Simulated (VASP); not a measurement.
CsCl:

```xyz
2
Lattice="0.0000 3.9056 3.9056 3.9056 0.0000 3.9056 3.9056 3.9056 0.0000" Properties=species:S:1:pos:R:3 pbc="T T T"
Cs    0.0000    0.0000    0.0000
Cl    1.9528    1.9528    1.9528
```

Program: VASP 6.6.1. Alike in all runs: task single point; no spin polarisation; cell as given; smearing gaussian 0.01 eV.

Problem. Order these runs on this cell by their band gap on the k mesh, lowest first.
A. level PBEsol; potentials or basis VASP PAW PBE potentials, release 64 (Cs_sv, Cl); k mesh 4 × 4 × 4; cutoff (eV) 500
B. level LDA; potentials or basis VASP PAW LDA potentials, release 64 (Cs_sv, Cl); k mesh 6 × 6 × 6; cutoff (eV) 500
C. level r2SCAN; potentials or basis VASP PAW PBE potentials, release 64 (Cs_sv, Cl); k mesh 4 × 4 × 4; cutoff (eV) 550
D. level HSE06; potentials or basis VASP PAW PBE potentials, release 64 (Cs_sv, Cl); k mesh 4 × 4 × 4; cutoff (eV) 400; grid for exact exchange (PRECFOCK) Normal; share of exact exchange 0.25; screening parameter 0.2079 1/Å

Solution. B (4.10 eV), A (4.40 eV), C (4.93 eV), D (5.51 eV).

Caveats: the structure was generated, so it needn't be the stable form of CsCl; spin-orbit coupling is left out, which moves the levels of the heavy elements.

A k mesh can miss the band edges.

Wall time of the runs with 2 atoms in the input: PBEsol single point, 30 s; LDA single point, 42 s; r2SCAN single point, 3 min; HSE06 single point, 15 min. They ran on one MPI rank of Intel Xeon 8259CL. Launch command: `mpirun -np 1 vasp_std > vasp.out`. The times give a sense of scale, and aren't a controlled comparison. The hosts were shared with other jobs, which can slow a run.
